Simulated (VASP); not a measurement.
The system is Be3ZnSe.

```
Be Zn Se
1.0
     3.80000    0.00000    0.00000
    -1.90000    3.29090    0.00000
     0.00000    0.00000    4.90000
Be Zn Se
3 1 1
Direct
  0.33333 0.66667 0.55000
  0.66667 0.33333 0.55000
  0.66667 0.33333 0.10000
  0.00000 0.00000 0.55000
  0.33333 0.66667 0.00000
```

| Quantity | Value |
| --- | --- |
| Program | VASP 6.6.1 |
| Task | relaxation of cell and atoms |
| Functional | PBE |
| Potentials or basis | VASP PAW PBE potentials, release 64 (Be, Zn, Se) |
| Cutoff | 600 eV |
| k mesh | 5 × 5 × 3 |
| Occupations | gaussian, width 0.2 eV |
| Spin | no spin polarisation |

At the start: pressure 13.9 GPa; volume 12.26 Å³/atom.

Task: How do energy, volume and symmetry change on relaxing?

Result: Over 18 steps the energy falls by 162.8 meV/atom and the volume is 14.55 Å³/atom (+18.7 %); space group P3m1 (No. 156, to 0.1 Å) before and after.

The path:
```csv
step,energy change (eV),largest force (eV/Å),pressure (GPa),volume (Å³)
1,0.0000,0.9097,13.88,61.28
2,-0.5786,0.4059,0.02,71.11
3,-0.5899,0.2983,-2.53,74.04
4,-0.5919,0.3227,-1.95,73.32
5,-0.6577,0.2824,0.10,72.37
6,-0.6632,0.2738,1.00,72.00
7,-0.6785,0.2919,0.34,72.86
8,-0.6995,0.3408,-1.27,75.00
9,-0.7122,0.3624,-0.99,74.82
10,-0.7449,0.4081,-0.30,74.26
11,-0.7751,0.3186,0.79,73.12
12,-0.7834,0.2602,0.53,73.15
13,-0.7877,0.2734,0.22,73.18
14,-0.7954,0.2442,0.06,73.25
15,-0.8092,0.1627,-0.49,73.46
16,-0.8110,0.1258,-0.72,73.56
17,-0.8134,0.0922,-0.31,73.11
18,-0.8142,0.0638,0.06,72.73
```

Final structure:
```yaml
crystal:
  lattice:
    - [3.81942, 0.00000, 0.00000]
    - [-1.90971, 3.30771, 0.00000]
    - [0.00000, 0.00000, 5.75692]
  atoms:
    - { symbol: Be, position: [0.33333, 0.66667, 0.60291] }
    - { symbol: Be, position: [0.66667, 0.33333, 0.53595] }
    - { symbol: Be, position: [0.66667, 0.33333, 0.12434] }
    - { symbol: Zn, position: [0.00000, 0.00000, 0.48605] }
    - { symbol: Se, position: [0.33333, 0.66667, 0.00075] }
```

Caveat: the k points lie up to 0.38 Å⁻¹ apart in the final cell, too coarse for converged energies and pressures of a metal; the volume moved by over 15 % at a fixed basis, so the end points are rough; the relaxation stopped at a loose force limit of 0.08 eV/Å, so its end isn't a converged minimum.

Run time: the PBE cell relaxation behind this (5 atoms in its input) took 3.4 min (wall time) on one MPI rank of Intel Xeon 8481C. Launch command: `mpirun -np 1 vasp_std > vasp.out`. The host was shared with other jobs, which can slow a run.
